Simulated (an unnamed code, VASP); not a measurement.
## Two plane-wave programs on W3N2

```xyz
5
Lattice="3.5595 0.0000 0.0000 -1.7797 3.0826 0.0000 0.0000 0.0000 5.5380" Properties=species:S:1:pos:R:3 pbc="T T T"
W     0.0000    0.0000    0.0000
W     0.0000    2.0551    3.5720
W     1.7797    1.0275    1.9660
N     0.0000    2.0551    1.3568
N     1.7797    1.0275    4.1812
```

Alike in both runs: task relaxation of cell and atoms; functional PBE; k mesh 6 × 6 × 4; occupations gaussian, width 0.1 eV; no spin polarisation.

|  | VASP | unnamed code |
| --- | --- | --- |
| version | VASP 6.6.1 | unnamed code |
| potentials or method | VASP PAW PBE potentials, release 64 (W_sv, N) | scalar-relativistic, plane waves, PAW |
| plane-wave cutoff (eV) | 600 | 420 |
| valence electrons in the cell | 52 | 52 |

```csv
,VASP,unnamed code,unnamed code less VASP
"gap on the k mesh at the Fermi level, each at its own relaxed structure (eV)",none,none,-
relaxed volume (Å³/atom),12.60,15.70,+3.102
relaxed length of the cell vector where the two differ most in proportion (Å),6.527,9.852,+3.3249
```

A gap of «none» marks a metal or a gap that the smearing closes. One of these differences is far larger than is usual between the two programs; its cause wasn't traced.

Neither program's run includes spin-orbit coupling.

Cost of the runs:

|  | VASP | unnamed code |
| --- | --- | --- |
| wall time | not given | 186 s |
| run on | 1 core | 1 thread |
| processor | Intel Xeon Platinum 8488C (Sapphire Rapids) | Arm Neoverse N1 |
| launch command | `mpirun -np 1 vasp_std > vasp.out` | `dft run input.yaml --threads 1 --pin off --max-ram 2560MiB --backend cpu --events-out ev --progress --plain --runs-dir out` |

Each run was timed once on a shared host, so it is rough. The unnamed code's time covers its whole relaxation, of 33 steps. The unnamed code was a development build. These times show the scale of the cost.
